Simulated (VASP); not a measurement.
# Si7Ge (P-43m) in VASP: a series of runs, part 2 of 2

VASP 6.6.1.

## Step 3: Single point, r2SCAN (21.05 Å³/atom)

This run uses another cell than the first one, of 21.05 Å³/atom.

POSCAR reads:

```
Si7Ge
1.0
    5.5225524554      0.0000000000      0.0000000000
    0.0000000000      5.5225524554      0.0000000000
    0.0000000000      0.0000000000      5.5225524554
Si Ge
7 1
Direct
    0.2524916687      0.2524916687      0.2524916687
    0.0000000000      0.5000000000      0.5000000000
    0.5000000000      0.5000000000      0.0000000000
    0.5000000000      0.0000000000      0.5000000000
    0.7475083313      0.2524916687      0.7475083313
    0.7475083313      0.7475083313      0.2524916687
    0.2524916687      0.7475083313      0.7475083313
    0.0000000000      0.0000000000      0.0000000000
```

INCAR.step1 reads:

```
ALGO     = Normal         # electronic algorithm
EDIFF    = 1E-4           # SCF threshold, eV
ENCUT    = 520            # plane-wave cutoff, eV
GGA      = PE             # functional
ISMEAR   = 0              # smearing method
LASPH    = True           # aspherical terms in the spheres
LCHARG   = False          # write CHGCAR
LREAL    = False          # projectors in reciprocal space
LWAVE    = True           # write WAVECAR
NBANDS   = 31             # bands
NELM     = 60             # most SCF steps
PREC     = Accurate       # precision mode
SIGMA    = 0.01           # smearing width, eV
```

INCAR.step2 reads:

```
ALGO     = Normal         # electronic algorithm
EDIFF    = 1E-7           # SCF threshold, eV
ENCUT    = 520            # plane-wave cutoff, eV
ISIF     = 2              # what is computed and relaxed
ISMEAR   = 0              # smearing method
ISTART   = 1            
LASPH    = True           # aspherical terms in the spheres
LCHARG   = True           # write CHGCAR
LELF     = True           # ELF
LMIXTAU  = True         
LREAL    = False          # projectors in reciprocal space
LVHAR    = True         
LWAVE    = False          # write WAVECAR
METAGGA  = R2SCAN         # meta-GGA
NBANDS   = 31             # bands
NELM     = 60             # most SCF steps
PREC     = Accurate       # precision mode
SIGMA    = 0.01           # smearing width, eV
```

KPOINTS reads:

```
k-points
0
Gamma
  4 4 4
```

Potentials or basis: VASP PAW PBE potentials, release 64 (Si, Ge_d).

Command:

```console
> cat potpaw_PBE.64/Si/POTCAR potpaw_PBE.64/Ge_d/POTCAR > POTCAR
> cp INCAR.step1 INCAR
> mpirun -np 1 vasp_std > vasp.out
> cp INCAR.step2 INCAR
> mpirun -np 1 vasp_std > vasp.out
```

OUTCAR:

```text
EDIFF = 1E-7
   ENCUT = 520
   ISIF = 2
   ISMEAR = 0
   ISTART = 1
   LASPH = True
   LREAL = False
   METAGGA = R2SCAN
   NELM = 60
   PREC = Accurate

 ion  position               nearest neighbor table
   1  0.252  0.252  0.252-   2 2.38   3 2.38   4 2.38   8 2.42
   2  0.000  0.500  0.500-   1 2.38   5 2.38   6 2.38   7 2.38
   3  0.500  0.500  0.000-   1 2.38   5 2.38   6 2.38   7 2.38
   4  0.500  0.000  0.500-   1 2.38   5 2.38   6 2.38   7 2.38
   5  0.748  0.252  0.748-   2 2.38   3 2.38   4 2.38   8 2.42
   6  0.748  0.748  0.252-   2 2.38   3 2.38   4 2.38   8 2.42
   7  0.252  0.748  0.748-   2 2.38   3 2.38   4 2.38   8 2.42
   8  0.000  0.000  0.000-   1 2.42   5 2.42   6 2.42   7 2.42

  LATTYP: Found a simple cubic cell.
 ALAT       =     5.5225524554

  Lattice vectors:

 A1 = (   5.5225524554,   0.0000000000,   0.0000000000)
 A2 = (   0.0000000000,   5.5225524554,   0.0000000000)
 A3 = (   0.0000000000,   0.0000000000,   5.5225524554)

Analysis of symmetry for initial positions (statically):
=====================================================================
 Subroutine PRICEL returns:
 Original cell was already a primitive cell.

 Routine SETGRP: Setting up the symmetry group for a
 simple cubic supercell.

 Subroutine GETGRP returns: Found 24 space group operations
 (whereof 24 operations were pure point group operations)
 out of a pool of 48 trial point group operations.

The static configuration has the point symmetry T_d .

Analysis of symmetry for dynamics (positions and initial velocities):
=====================================================================
 Subroutine PRICEL returns:
 Original cell was already a primitive cell.

 Routine SETGRP: Setting up the symmetry group for a
 simple cubic supercell.

[... 123 lines left out ...]
  Fermi-wavevector in a.u.,A,eV,Ry     =   1.030429  1.947228 14.446448  1.061784
  Thomas-Fermi vector in A             =   2.164527
   LORBIT       =      0    0 simple, 1 ext, 2 COOP (PROOUT), +10 PAW based schemes
   METAGGA = R2SCAN    functional components
   LHFCALC =     F    Hartree Fock is set to
   AEXX    =    0.0000 exact exchange contribution
   IVDW    =     0    specifies the selected vdW correction
   LEPSILON=     F    determine dielectric tensor
   LRPA    =     F    only Hartree local field effects (RPA)
 non-spin polarized calculation
 Gauss-broadening in eV      SIGMA  =   0.01
  energy-cutoff  :      520.00
  volume of cell :      168.43
 maximum number of plane-waves:      4632
 NGX is ok and might be reduce to    42

 number of electron      42.0000019 magnetization

 Free energy of the ion-electron system (eV)
  ---------------------------------------------------
  ext. energy  EPLUGINS =         0.00000000
  ---------------------------------------------------
  free energy    TOTEN  =       -75.19718263 eV

  energy without entropy =      -75.19718263  energy(sigma->0) =      -75.19718263

 E-fermi :   5.3182     XC(G=0):  -9.8496

 val. band max:        5.2641587876   @ k =   0.0000   0.0000   0.0000
 cond. band min:       5.9152977073   @ k =   0.0000   0.0000   0.0000
 fundamental gap:      0.6511389197
 Fermi energy:         5.3181868155

 k-point     1 :       0.0000    0.0000    0.0000
  band No.  band energies     occupation
      1     -19.5144      2.00000
      2     -19.5144      2.00000
      3     -19.5144      2.00000
      4     -19.4862      2.00000
      5     -19.4862      2.00000
      6      -7.1285      2.00000
[... 329 lines left out ...]
     30       8.9231      0.00000
     31       8.9231      0.00000

------------------------ aborting loop because EDIFF is reached ----------------------------------------

  FORCE on cell =-STRESS in cart. coord.  units (eV):
  Direction    XX          YY          ZZ          XY          YZ          ZX
  --------------------------------------------------------------------------------------
  -------------------------------------------------------------------------------------
  Total       -2.9116429     -2.9116429     -2.9116429     -0.0000000      0.0000000      0.0000000
  in kB      -27.6967711    -27.6967711    -27.6967711     -0.0000000      0.0000000      0.0000000
  external PRESSURE =     -27.6967711 kB  Pullay stress =       0.0000000 kB

 VOLUME and BASIS-vectors are now :
 -----------------------------------------------------------------------------
  energy-cutoff  :      520.00
  volume of cell :      168.43
      direct lattice vectors                 reciprocal lattice vectors
     5.522552455  0.000000000  0.000000000     0.181075691  0.000000000  0.000000000
     0.000000000  5.522552455  0.000000000     0.000000000  0.181075691  0.000000000
     0.000000000  0.000000000  5.522552455     0.000000000  0.000000000  0.181075691

 POSITION                                       TOTAL-FORCE (eV/Angst)
 -----------------------------------------------------------------------------------
      1.39440      1.39440      1.39440         0.006158      0.006158      0.006158
      0.00000      2.76128      2.76128         0.000000      0.000000     -0.000000
      2.76128      2.76128      0.00000         0.000000      0.000000     -0.000000
      2.76128      0.00000      2.76128         0.000000      0.000000     -0.000000
      4.12815      1.39440      4.12815        -0.006158      0.006158     -0.006158
      4.12815      4.12815      1.39440        -0.006158     -0.006158      0.006158
      1.39440      4.12815      4.12815         0.006158     -0.006158     -0.006158
      0.00000      0.00000      0.00000         0.000000      0.000000     -0.000000
 -----------------------------------------------------------------------------------
    total drift:                               -0.000000     -0.000000      0.000000

  FREE ENERGIE OF THE ION-ELECTRON SYSTEM (eV)
  ---------------------------------------------------
  free  energy   TOTEN  =       -75.1971826279 eV

  energy  without entropy=      -75.1971826279  energy(sigma->0) =      -75.19718263
```

Wall time 1.8 min (1 thread of AMD EPYC 9R45 (Zen 5), shared host); peak memory 0.27 GiB.

What came out:

* Free energy: -75.1972 eV
* Pressure: -2.8 GPa
* Largest force: 0.011 eV/Å
* Band gap on the k mesh: 0.65 eV

Forces in eV/Å, atoms in the order of the input:
```
Si   0.006  0.006  0.006
Si   0.000  0.000  0.000
Si   0.000  0.000  0.000
Si   0.000  0.000  0.000
Si  -0.006  0.006 -0.006
Si  -0.006 -0.006  0.006
Si   0.006 -0.006 -0.006
Ge   0.000  0.000  0.000
```

Levels at points of the mesh, in eV from the valence-band top:
```tsv
k point	band 18	band 19	band 20	band 21	band 22	band 23	band 24	band 25
(0.00, 0.00, 0.00)	-2.92	0.00	0.00	0.00	0.65	1.04	1.04	1.04
(0.50, 0.00, 0.00)	-2.01	-2.01	-1.88	-1.88	1.26	1.43	3.41	3.42
(0.50, 0.50, 0.00)	-1.52	-1.40	-1.32	-1.32	2.58	2.58	2.64	2.84
(0.50, 0.50, 0.50)	-1.32	-1.13	-1.13	-1.13	1.23	1.69	1.69	1.69
```

Caveat: the PAW data sets were made with another functional, which shifts forces and pressure a little. A k mesh can miss the band edges.

## Step 4: Single point, r2SCAN (21.67 Å³/atom)

This run uses another cell than the first one, of 21.67 Å³/atom.

POSCAR: that of step 3 with these lines changed.

```diff
@@ -2,5 +2,5 @@
 1.0
-    5.5225524554      0.0000000000      0.0000000000
-    0.0000000000      5.5225524554      0.0000000000
-    0.0000000000      0.0000000000      5.5225524554
+    5.5756571790      0.0000000000      0.0000000000
+    0.0000000000      5.5756571790      0.0000000000
+    0.0000000000      0.0000000000      5.5756571790
 Si Ge
```

INCAR.step1 reads:

```
SYSTEM = Si7Ge
  ALGO = Normal
  EDIFF = 1E-4
  ENCUT = 520
  GGA = PE
  ISMEAR = 0
  LASPH = .True.
  LCHARG = .False.
  LREAL = .False.
  LWAVE = .True.
  NBANDS = 31
  NELM = 60
  PREC = Accurate
  SIGMA = 0.01
```

INCAR.step2 reads:

```
SYSTEM = Si7Ge
  ALGO = Normal
  EDIFF = 1E-7
  ENCUT = 520
  ISIF = 2
  ISMEAR = 0
  ISTART = 1
  LASPH = .True.
  LCHARG = .False.
  LMIXTAU = .True.
  LREAL = .False.
  LWAVE = .False.
  METAGGA = R2SCAN
  NBANDS = 31
  NELM = 60
  PREC = Accurate
  SIGMA = 0.01
```

KPOINTS reads:

```
k-points
0
Gamma
  4 4 4
  0 0 0
```

Command:

```console
> cat potpaw_PBE.64/Si/POTCAR potpaw_PBE.64/Ge_d/POTCAR > POTCAR
> cp INCAR.step1 INCAR
> mpirun -np 1 vasp_std > vasp.out
> cp INCAR.step2 INCAR
> mpirun -np 1 vasp_std > vasp.out
```

Run time: 1.9 min. Hardware: 1 thread of AMD EPYC 9R45 (Zen 5), shared host; peak memory 0.27 GiB.

Results (log left out):

```
Free energy            : -75.0779 eV
Pressure               : -5.0 GPa
Largest force          : 0.013 eV/Å
Band gap on the k mesh : 0.70 eV
```

Forces in eV/Å, atoms in the order of the input:
```
Si   0.007  0.007  0.007
Si   0.000  0.000  0.000
Si   0.000  0.000  0.000
Si   0.000  0.000  0.000
Si  -0.007  0.007 -0.007
Si  -0.007 -0.007  0.007
Si   0.007 -0.007 -0.007
Ge   0.000  0.000  0.000
```

Levels at points of the mesh, in eV from the valence-band top:
```csv
k point,band 17,band 18,band 19,band 20,band 21,band 22,band 23,band 24,band 25,band 26
"(0.00, 0.00, 0.00)",-2.84,-2.84,0.00,0.00,0.00,0.70,1.08,1.08,1.08,1.16
"(0.50, 0.00, 0.00)",-3.58,-1.95,-1.95,-1.82,-1.82,1.28,1.45,3.39,3.39,4.55
"(0.50, 0.50, 0.00)",-3.64,-1.48,-1.36,-1.28,-1.28,2.55,2.55,2.59,2.81,4.90
"(0.50, 0.50, 0.50)",-1.29,-1.29,-1.11,-1.11,-1.11,1.12,1.58,1.58,1.58,3.50
```

Caveat: the cell stands under tension; the PAW data sets were made with another functional, which shifts forces and pressure a little. A k mesh can miss the band edges.

## Step 5: Single point, r2SCAN

POSCAR: that of step 4 with these lines changed.

```diff
@@ -2,5 +2,5 @@
 1.0
-    5.5756571790      0.0000000000      0.0000000000
-    0.0000000000      5.5756571790      0.0000000000
-    0.0000000000      0.0000000000      5.5756571790
+    5.4684062974      0.0000000000      0.0000000000
+    0.0000000000      5.4684062974      0.0000000000
+    0.0000000000      0.0000000000      5.4684062974
 Si Ge
```

INCAR.step1 reads:

```
SYSTEM = Si7Ge
PREC     = Accurate       ! precision mode
ENCUT    = 520            ! plane-wave cutoff, eV
ISMEAR   = 0              ! smearing method
SIGMA    = 0.01           ! smearing width, eV
LREAL    = .FALSE.        ! projectors in reciprocal space
LASPH    = .TRUE.         ! aspherical terms in the spheres
NELM     = 100            ! most SCF steps
NBANDS   = 31             ! bands
GGA      = PE             ! functional
ALGO     = Normal         ! electronic algorithm
EDIFF    = 1E-4           ! SCF threshold, eV
LWAVE    = .TRUE.         ! write WAVECAR
LCHARG   = .FALSE.        ! write CHGCAR
```

INCAR.step2 reads:

```
SYSTEM = Si7Ge
PREC     = Accurate       ! precision mode
ENCUT    = 520            ! plane-wave cutoff, eV
EDIFF    = 1E-6           ! SCF threshold, eV
ISMEAR   = 0              ! smearing method
SIGMA    = 0.01           ! smearing width, eV
LREAL    = .FALSE.        ! projectors in reciprocal space
LASPH    = .TRUE.         ! aspherical terms in the spheres
NELM     = 100            ! most SCF steps
ALGO     = Normal         ! electronic algorithm
ISIF     = 2              ! what is computed and relaxed
LWAVE    = .FALSE.        ! write WAVECAR
LCHARG   = .FALSE.        ! write CHGCAR
METAGGA  = R2SCAN         ! meta-GGA
LMIXTAU  = .TRUE.       
NBANDS   = 31             ! bands
ISTART   = 1
```

KPOINTS reads:

```
Automatic mesh
0
G
  6 6 6
  0 0 0
```

Command:

```console
> cat potpaw_PBE.64/Si/POTCAR potpaw_PBE.64/Ge_d/POTCAR > POTCAR
> cp INCAR.step1 INCAR
> mpirun -np 1 vasp_std > vasp.out
> cp INCAR.step2 INCAR
> mpirun -np 1 vasp_std > vasp.out
```

Run time: 3 min. Hardware: 1 thread of AMD EPYC 9R45 (Zen 5), shared host; peak memory 0.3 GiB.

The run converged. Its results:

```
Free energy            : -75.2610 eV
Pressure               : -0.2 GPa
Largest force          : 0.009 eV/Å
Band gap on the k mesh : 0.60 eV
```

Forces in eV/Å, atoms in the order of the input:
```
Si   0.005  0.005  0.005
Si   0.000  0.000  0.000
Si   0.000  0.000  0.000
Si   0.000  0.000  0.000
Si  -0.005  0.005 -0.005
Si  -0.005 -0.005  0.005
Si   0.005 -0.005 -0.005
Ge   0.000  0.000  0.000
```

Levels at points of the mesh, in eV from the valence-band top:
```tsv
k point	band 18	band 19	band 20	band 21	band 22	band 23	band 24	band 25
(0.00, 0.00, 0.00)	-3.00	0.00	0.00	0.00	0.60	0.99	0.99	0.99
(0.50, 0.00, 0.00)	-2.06	-2.06	-1.93	-1.93	1.23	1.41	3.43	3.44
(0.50, 0.50, 0.00)	-1.55	-1.43	-1.35	-1.35	2.60	2.60	2.69	2.87
(0.50, 0.50, 0.50)	-1.35	-1.16	-1.16	-1.16	1.33	1.81	1.81	1.81
```

Caveat: the PAW data sets were made with another functional, which shifts forces and pressure a little.

## Step 6: Overview

| cell | k mesh | gap on the mesh (eV) | pressure (GPa) | largest force (eV/Å) |
| --- | --- | --- | --- | --- |
| a = 5.468 Å, 8 atoms | 4 × 4 × 4 | 0.60 | -0.2 | 0.01 |
| a = 5.523 Å, 8 atoms | 4 × 4 × 4 | 0.65 | -2.8 | 0.01 |
| a = 5.576 Å, 8 atoms | 4 × 4 × 4 | 0.70 | -5.0 | 0.01 |
| a = 5.468 Å, 8 atoms | 6 × 6 × 6 | 0.60 | -0.2 | 0.01 |

Alike in all rows: task single point; level r2SCAN; potentials or basis VASP PAW PBE potentials, release 64 (Si, Ge_d); no spin polarisation; cutoff (eV) 520; smearing gaussian 0.01 eV.

Caveats: the PAW data sets were made with another functional, which shifts forces and pressure a little; the cell stands under tension (at least some runs).

Total energies depend on the potentials used, so only differences within one code and one set of settings carry meaning.
